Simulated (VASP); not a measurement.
# YSiRh3: single point with PBE

YSiRh3:

```
Rh Y Si
1.0
     4.35032    0.00000    0.00000
     0.00000    4.35032    0.00000
     0.00000    0.00000    4.35032
Rh Y Si
3 1 1
Direct
  0.00000 0.50000 0.50000
  0.50000 0.00000 0.50000
  0.50000 0.50000 0.00000
  0.00000 0.00000 0.00000
  0.50000 0.50000 0.50000
```

* Program: VASP 6.6.1
* Task: single point
* Functional: PBE
* Potentials or basis: VASP PAW PBE potentials, release 64 (Rh_pv, Y_sv, Si)
* Cutoff: 400 eV
* k mesh: 8 × 8 × 8
* Occupations: fermi-dirac, width 0.1 eV
* Spin: no spin polarisation
* Dipole correction: no
* k mesh for the DOS: 12 × 12 × 12
* Occupations for the DOS: tetrahedron
* Further INCAR settings: ALGO = Normal; EDIFF = 1e-06

| Item | Value |
| --- | --- |
| Valence electrons inside the program's atomic spheres | Rh 14.04; Y 9.48; Si 1.87 |

Levels at points of the mesh, in eV from the Fermi level:
```csv
k point,band 26,band 27,band 28,band 29,band 30,band 31,band 32,band 33,band 34,band 35
"(0.00, 0.00, 0.00)",-1.25,-1.25,-1.25,-0.41,-0.41,-0.41,-0.10,2.65,2.65,4.86
"(0.50, 0.00, 0.00)",-1.86,-1.45,-1.45,-1.05,-0.40,1.18,1.18,2.53,3.41,3.61
"(0.50, 0.50, 0.00)",-2.33,-1.67,-1.52,-1.07,-0.89,0.75,0.75,2.41,2.41,2.60
"(0.50, 0.50, 0.50)",-1.40,-0.39,-0.39,-0.39,0.47,0.47,0.47,1.34,1.34,1.34
```

Wall time 2.5 min on 1 thread of Intel Xeon 8481C, on a shared host, peak memory 0.27 GiB.
